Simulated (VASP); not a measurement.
Input of a VASP 6.6.1 run:

The input INCAR:

```
SYSTEM = ZrB
PREC = Accurate ; ENCUT = 500
EDIFF = 1E-6 ; ISMEAR = -1
SIGMA = 0.05 ; LREAL = .FALSE.
LASPH = .TRUE. ; NELM = 120
ALGO = Normal ; ISIF = 2
LWAVE = .FALSE. ; LCHARG = .FALSE.
GGA = PE ; NBANDS = 14
GGA_COMPAT = .FALSE.
```

The input KPOINTS:

```
regular mesh
0
G
  8 8 8
  0 0 0
```

File POSCAR:

```
ZrB
1.0
    0.0000000000      2.4524568752      2.4524568752
    2.4524568752      0.0000000000      2.4524568752
    2.4524568752      2.4524568752      0.0000000000
Zr B
1 1
Direct
    0.0000000000      0.0000000000      0.0000000000
    0.5000000000      0.5000000000      0.5000000000
```

Potentials or basis: VASP PAW PBE potentials, release 64 (Zr_sv, B).

The run is started by

```console
$ cat potpaw_PBE.64/Zr_sv/POTCAR potpaw_PBE.64/B/POTCAR > POTCAR
$ mpirun -np 1 vasp_std > vasp.out
```

Task: What does it give for the pressure?

Result: 0.1 GPa.

The PBE single point behind this (2 atoms in its input) took 7.7 s (wall time) on one MPI rank of Intel Xeon 6975P-C (Granite Rapids). The host was shared with other jobs.
